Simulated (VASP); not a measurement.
# Si3Sb (I4/mmm) in VASP: further runs

Si3Sb is run at these levels: PBE; tasks: single point.

All numbers are computed with VASP 6.6.1; they aren't measurements. Logs are shortened: lines on timing, memory, paths and dates and some standing lists are left out, and cuts for length are marked.

### Step 1. The cell of the first run

It takes space group I4/mmm (No. 139, tetragonal). The conventional cell has a = 4.025 Å, b = 4.025 Å, c = 8.992 Å, α = 90.00°, β = 90.00°, γ = 90.00°. Si (site symmetry 4/mmm) has 4 Sb at 2.85 Å and 8 Si at 3.02 Å within 3.8 Å. Within 3.8 Å of Si (site symmetry -4m2) lie 8 Si at 2.85 to 3.02 Å and 4 Sb at 3.02 Å. Within 3.8 Å of Sb (site symmetry 4/mmm) lie 12 Si at 2.85 to 3.02 Å.

### Step 2. Single point, PBE

Contents of INCAR:

```
PREC = Accurate
ENCUT = 520
EDIFF = 1E-7
ISMEAR = 0
SIGMA = 0.1
LREAL = False
LASPH = True
NELM = 100
ALGO = Normal
ISIF = 2
LWAVE = False
LCHARG = True
GGA = PE
LELF = True
LVHAR = True
NBANDS = 16
```

Contents of KPOINTS:

```
Automatic mesh
0
Gamma
  6 6 6
```

Contents of POSCAR:

```
Si3Sb
1.0
   -2.0126412165      2.0126412165      4.4957699901
    2.0126412165     -2.0126412165      4.4957699901
    2.0126412165      2.0126412165     -4.4957699901
Si Sb
3 1
Direct
    0.5000000000      0.5000000000      0.0000000000
    0.2500000000      0.7500000000      0.5000000000
    0.7500000000      0.2500000000      0.5000000000
    0.0000000000      0.0000000000      0.0000000000
```

Potentials or basis: VASP PAW PBE potentials, release 64 (Si, Sb).

Command:

```sh
$ cat potpaw_PBE.64/Si/POTCAR potpaw_PBE.64/Sb/POTCAR > POTCAR
$ mpirun -np 1 vasp_std > vasp.out
```

OUTCAR:

```text
PREC = Accurate
   ENCUT = 520
   EDIFF = 1E-7
   ISMEAR = 0
   LREAL = False
   LASPH = True
   NELM = 100
   ISIF = 2
   GGA = PE

 ion  position               nearest neighbor table
   1  0.500  0.500  0.000-   4 2.85   4 2.85   4 2.85   4 2.85   2 3.02   2 3.02   3 3.02   3 3.02
                             3 3.02   2 3.02   3 3.02   2 3.02
   2  0.250  0.750  0.500-   3 2.85   3 2.85   3 2.85   3 2.85   4 3.02   4 3.02   1 3.02   1 3.02
                             4 3.02   1 3.02   4 3.02   1 3.02
   3  0.750  0.250  0.500-   2 2.85   2 2.85   2 2.85   2 2.85   1 3.02   1 3.02   4 3.02   4 3.02
                             4 3.02   1 3.02   4 3.02   1 3.02
   4  0.000  0.000  0.000-   1 2.85   1 2.85   1 2.85   1 2.85   3 3.02   3 3.02   2 3.02   2 3.02
                             3 3.02   2 3.02   3 3.02   2 3.02

  LATTYP: Found a body centered tetragonal cell.
 ALAT       =     4.0252824330
 C/A-ratio  =     2.2337662338

  Lattice vectors:

 A1 = (  -2.0126412165,   2.0126412165,   4.4957699901)
 A2 = (   2.0126412165,  -2.0126412165,   4.4957699901)
 A3 = (   2.0126412165,   2.0126412165,  -4.4957699901)

Analysis of symmetry for initial positions (statically):
=====================================================================
 Subroutine PRICEL returns:
 Original cell was already a primitive cell.

 Routine SETGRP: Setting up the symmetry group for a
 body centered tetragonal supercell.

 Subroutine GETGRP returns: Found 16 space group operations
 (whereof 16 operations were pure point group operations)
 out of a pool of 16 trial point group operations.

The static configuration has the point symmetry D_4h.

Analysis of symmetry for dynamics (positions and initial velocities):
=====================================================================
 Subroutine PRICEL returns:
 Original cell was already a primitive cell.

 Routine SETGRP: Setting up the symmetry group for a
 body centered tetragonal supercell.

 Subroutine GETGRP returns: Found 16 space group operations
 (whereof 16 operations were pure point group operations)
 out of a pool of 16 trial point group operations.

The dynamic configuration has the point symmetry D_4h.

 Subroutine INISYM returns: Found 16 space group operations
 (whereof 16 operations are pure point group operations),
 and found     1 'primitive' translations

----------------------------------------------------------------------------------------

                                     Primitive cell

  volume of cell :      72.8445

  direct lattice vectors                    reciprocal lattice vectors
    -2.012641217  2.012641217  4.495769990     0.000000000  0.248429773  0.111215654
     2.012641217 -2.012641217  4.495769990     0.248429773  0.000000000  0.111215654
     2.012641217  2.012641217 -4.495769990     0.248429773  0.248429773  0.000000000

  length of vectors
     5.321033465  5.321033465  5.321033465     0.272187938  0.272187938  0.351332754

  position of ions in fractional coordinates (direct lattice)
     0.500000000  0.500000000  0.000000000
     0.250000000  0.750000000  0.500000000
     0.750000000  0.250000000  0.500000000
     0.000000000  0.000000000  0.000000000

  ion indices of the primitive-cell ions
   primitive index   ion index
                 1           1
                 2           2
                 3           3
                 4           4

----------------------------------------------------------------------------------------

 KPOINTS: Automatic mesh

Automatic generation of k-mesh.
 Grid dimensions read from file:
 generate k-points for:    6    6    6

 Generating k-lattice:

  Cartesian coordinates                     Fractional coordinates (reciprocal lattice)
     0.000000000  0.041404962  0.018535942     0.166666667  0.000000000  0.000000000
     0.041404962  0.000000000  0.018535942     0.000000000  0.166666667  0.000000000
     0.041404962  0.041404962  0.000000000     0.000000000  0.000000000  0.166666667

  Length of vectors
     0.045364656  0.045364656  0.058555459

  Shift w.r.t. Gamma in fractional coordinates (k-lattice)
     0.000000000  0.000000000  0.000000000

 Subroutine IBZKPT returns following result:
 ===========================================

 Found     30 irreducible k-points:

 Following reciprocal coordinates:
            Coordinates               Weight
  0.000000  0.000000  0.000000      1.000000
  0.166667 -0.000000  0.000000      8.000000
  0.333333 -0.000000  0.000000      8.000000
  0.500000  0.000000  0.000000      4.000000
  0.166667  0.166667  0.000000      8.000000
  0.333333  0.166667  0.000000     16.000000
[... 16 lines left out ...]
 -0.333333 -0.333333  0.166667      8.000000
 -0.166667 -0.333333  0.166667      8.000000
 [... further k-points ...]
   k-points           NKPTS =     30   k-points in BZ     NKDIM =     30   number of bands    NBANDS=     16
   number of dos      NEDOS =    301   number of ions     NIONS =      4
   total plane-waves  NPLWV =  64000
   dimension x,y,z NGX =    40 NGY =   40 NGZ =   40
   dimension x,y,z NGXF=    80 NGYF=   80 NGZF=   80
   ions per type =               3   1
   NGX,Y,Z   is equivalent  to a cutoff of  12.50, 12.50, 12.50 a.u.
   NGXF,Y,Z  is equivalent  to a cutoff of  24.99, 24.99, 24.99 a.u.
 SYSTEM =  unknown system
   PREC   = accura    normal or accurate (medium, high low for compatibility)
   ISTART =      0    job   : 0-new  1-cont  2-samecut
   ICHARG =      2    charge: 1-file 2-atom 10-const
   ISPIN  =      1    spin polarized calculation?
   LNONCOLLINEAR =      F non collinear calculations
   LSORBIT =      F    spin-orbit coupling
   LASPH  =      T    aspherical Exc in radial PAW
   ENCUT  =  520.0 eV  38.22 Ry    6.18 a.u.   9.89  9.89  9.89*2*pi/ulx,y,z
   NELM   =    100;   NELMIN=  2; NELMDL= -5     # of ELM steps
   EDIFF  = 0.1E-06   stopping-criterion for ELM
   LREAL  =      F    real-space projection
   EDIFFG = 0.1E-05   stopping-criterion for IOM
   NSW    =      0    number of steps for IOM
   IBRION =     -1    ionic relax: 0-MD 1-quasi-New 2-CG
   NFREE  =      0    steps in history (QN), initial steepest desc. (CG)
   ISIF   =      2    stress and relaxation
   ISYM   =      2    0-nonsym 1-usesym 2-fastsym
   POTIM  = 0.5000    time-step for ionic-motion
   TEBEG  =    0.0;   TEEND  =   0.0 temperature during run
   PSTRESS=    0.0 pullay stress
   NELECT =      17.0000    total number of electrons
   NUPDOWN=      -1.0000    fix difference up-down
   EMIN   =  10.00;   EMAX   =-10.00  energy-range for DOS
   EFERMI =   0.00;   METHOD = LEGACY
   ISMEAR =     0;   SIGMA  =   0.10  broadening in eV -4-tet -1-fermi 0-gaus
   EFERMI_NEDOS =   21; number of points for ismear=-14 and -15
   IALGO  =     38    algorithm
   IMIX   =      4    mixing-type and parameters
     AMIX     =   0.40;   BMIX     =  1.00
     AMIX_MAG =   1.60;   BMIX_MAG =  1.00
  volume/ion in A,a.u.               =      18.21       122.89
  Fermi-wavevector in a.u.,A,eV,Ry     =   1.007919  1.904690 13.822162  1.015900
  Thomas-Fermi vector in A             =   2.140754
   LORBIT       =      0    0 simple, 1 ext, 2 COOP (PROOUT), +10 PAW based schemes
   GGA     = PE    functional components
   LHFCALC =     F    Hartree Fock is set to
   AEXX    =    0.0000 exact exchange contribution
   IVDW    =     0    specifies the selected vdW correction
   LEPSILON=     F    determine dielectric tensor
   LRPA    =     F    only Hartree local field effects (RPA)
 non-spin polarized calculation
 Gauss-broadening in eV      SIGMA  =   0.10
  energy-cutoff  :      520.00
  volume of cell :       72.84
 maximum number of plane-waves:      1985
   NGX = 19   NGY = 19   NGZ = 19

 number of electron      17.0000001 magnetization

 Free energy of the ion-electron system (eV)
  ---------------------------------------------------
  ext. energy  EPLUGINS =         0.00000000
  ---------------------------------------------------
  free energy    TOTEN  =       -17.74709761 eV

  energy without entropy =      -17.73836440  energy(sigma->0) =      -17.74273100

 E-fermi :   9.1806     XC(G=0): -10.7347

 val. band max:        9.1764255707   @ k =  -0.1667   0.1667   0.0000
 cond. band min:       9.2170071966   @ k =   0.5000   0.1667   0.0000
 fundamental gap:      0.0405816258
 Fermi energy:         9.1806244844

 k-point     1 :       0.0000    0.0000    0.0000
  band No.  band energies     occupation
      1      -4.5132      2.00000
      2       2.4311      2.00000
      3       3.3767      2.00000
      4       5.1721      2.00000
      5       5.7272      2.00000
      6       5.9524      2.00000
[... 8 lines left out ...]
     15      16.1696      0.00000
     16      17.6819      0.00000

 k-point     2 :       0.1667   -0.0000    0.0000
  band No.  band energies     occupation
      1      -4.2145      2.00000
      2       1.8525      2.00000
      3       3.0546      2.00000
      4       4.1422      2.00000
      5       4.6032      2.00000
      6       5.9482      2.00000
[... 8 lines left out ...]
     15      16.0348      0.00000
     16      16.7759      0.00000

 k-point     3 :       0.3333   -0.0000    0.0000
  band No.  band energies     occupation
      1      -3.3346      2.00000
      2       0.3434      2.00000
      3       1.7696      2.00000
      4       2.8504      2.00000
      5       6.3113      2.00000
      6       6.3856      2.00000
[... 8 lines left out ...]
     15      13.4748      0.00000
     16      15.8283      0.00000

 k-point     4 :       0.5000    0.0000    0.0000
  band No.  band energies     occupation
      1      -2.2617      2.00000
      2      -1.2604      2.00000
      3       1.9602      2.00000
      4       2.0561      2.00000
      5       6.9899      2.00000
      6       7.3973      2.00000
[... 8 lines left out ...]
     15      15.0695      0.00000
     16      15.3006      0.00000
[... 324 lines left out ...]
 k-point    22 :      -0.1667    0.5000    0.1667
  band No.  band energies     occupation
      1      -2.8093      2.00000
      2      -0.3563      2.00000
      3       0.2391      2.00000
      4       4.2573      2.00000
      5       5.7437      2.00000
      6       6.6833      2.00000
[... 8 lines left out ...]
     15      12.1643      0.00000
     16      15.8345      0.00000

 k-point    23 :      -0.3333   -0.3333    0.1667
  band No.  band energies     occupation
      1      -3.2778      2.00000
      2      -0.5654      2.00000
      3       2.1869      2.00000
      4       2.5686      2.00000
      5       6.9173      2.00000
      6       7.0503      2.00000
[... 8 lines left out ...]
     15      14.5875      0.00000
     16      14.6386      0.00000

 k-point    24 :      -0.1667   -0.3333    0.1667
  band No.  band energies     occupation
      1      -3.8370      2.00000
      2      -0.0031      2.00000
      3       2.3637      2.00000
      4       4.8610      2.00000
      5       5.2265      2.00000
      6       6.8746      2.00000
[... 8 lines left out ...]
     15      14.3985      0.00000
     16      14.5832      0.00000

 [... further k-points ...]
[... 5 lines left out ...]
  --------------------------------------------------------------------------------------
  -------------------------------------------------------------------------------------
  Total        0.7794441      0.7794441      1.1761541      0.0000000     -0.0000000     -0.0000000
  in kB       17.1434712     17.1434712     25.8689025      0.0000000     -0.0000000     -0.0000000
  external PRESSURE =      20.0519483 kB  Pullay stress =       0.0000000 kB

 VOLUME and BASIS-vectors are now :
 -----------------------------------------------------------------------------
  energy-cutoff  :      520.00
  volume of cell :       72.84
      direct lattice vectors                 reciprocal lattice vectors
    -2.012641217  2.012641217  4.495769990     0.000000000  0.248429773  0.111215654
     2.012641217 -2.012641217  4.495769990     0.248429773  0.000000000  0.111215654
     2.012641217  2.012641217 -4.495769990     0.248429773  0.248429773  0.000000000

 POSITION                                       TOTAL-FORCE (eV/Angst)
 -----------------------------------------------------------------------------------
      0.00000      0.00000      4.49577        -0.000000     -0.000000     -0.000000
      2.01264      0.00000      2.24788        -0.000000      0.000000      0.000000
      0.00000      2.01264      2.24788         0.000000     -0.000000      0.000000
      0.00000      0.00000      0.00000        -0.000000     -0.000000     -0.000000
 -----------------------------------------------------------------------------------
    total drift:                                0.000000     -0.000000      0.000000

  FREE ENERGIE OF THE ION-ELECTRON SYSTEM (eV)
  ---------------------------------------------------
  free  energy   TOTEN  =       -17.7470976114 eV

  energy  without entropy=      -17.7383643978  energy(sigma->0) =      -17.74273100
```

Wall time 27 s (1 thread of Intel Xeon 6975P-C (Granite Rapids), shared host); peak memory 0.24 GiB.

What came out:

- Free energy: -17.7471 eV
- Pressure: 2.0 GPa
- Band gap on the k mesh: zero (an odd number of electrons rules out a gap without spin polarisation)

Caveat: spin-orbit coupling is left out, which moves the levels of the heavy elements; an odd number of electrons without spin polarisation forces a metal; a magnetic or distorted state may lie lower.

### Step 3. Single point, PBE

This run uses another cell than the first one, of 18.84 Å³/atom.

Contents of INCAR:

```
PREC     = Accurate       # precision mode
ENCUT    = 520            # plane-wave cutoff, eV
EDIFF    = 1E-7           # SCF threshold, eV
ISMEAR   = 0              # smearing method
SIGMA    = 0.1            # smearing width, eV
LREAL    = False          # projectors in reciprocal space
LASPH    = True           # aspherical terms in the spheres
NELM     = 100            # most SCF steps
ALGO     = Normal         # electronic algorithm
ISIF     = 2              # what is computed and relaxed
LWAVE    = False          # write WAVECAR
LCHARG   = False          # write CHGCAR
GGA      = PE             # functional
NBANDS   = 16             # bands
```

Contents of KPOINTS:

```
Automatic mesh
0
Gamma
  16 16 16
```

Contents of POSCAR:

```
Si3Sb
1.0
   -1.9522934211      1.9522934211      4.9417076836
    1.9522934211     -1.9522934211      4.9417076836
    1.9522934211      1.9522934211     -4.9417076836
Si Sb
3 1
Direct
    0.5000000000      0.5000000000      0.0000000000
    0.2500000000      0.7500000000      0.5000000000
    0.7500000000      0.2500000000      0.5000000000
    0.0000000000      0.0000000000      0.0000000000
```

Potentials or basis: VASP PAW PBE potentials, release 64 (Si, Sb).

Command:

```sh
$ cat potpaw_PBE.64/Si/POTCAR potpaw_PBE.64/Sb/POTCAR > POTCAR
$ mpirun -np 1 vasp_std > vasp.out
```

It took 5.7 min on 1 thread of Intel Xeon 6975P-C (Granite Rapids), shared host; peak memory 0.55 GiB.

Results (log left out):

| Item | Value |
| --- | --- |
| Free energy | -17.7578 eV |
| Pressure | 0.0 GPa |
| Band gap on the k mesh | zero (an odd number of electrons rules out a gap without spin polarisation) |

Levels at points of the mesh, in eV from the Fermi level:
```csv
k point,band 7,band 8,band 9,band 10,band 11,band 12
"(0.00, 0.00, 0.00)",-2.77,-2.08,-2.08,0.06,0.09,4.71
"(0.50, 0.00, 0.00)",-1.42,-0.92,0.23,0.45,1.36,1.55
"(0.50, 0.50, 0.00)",-3.28,-2.82,-1.49,-1.12,3.36,3.60
"(0.50, 0.50, 0.50)",0.09,0.23,0.23,0.37,2.29,2.48
```

Caveat: spin-orbit coupling is left out, which moves the levels of the heavy elements; an odd number of electrons without spin polarisation forces a metal; a magnetic or distorted state may lie lower.

The gap in the log of VASP goes by the Fermi energy; the results here count the filled bands.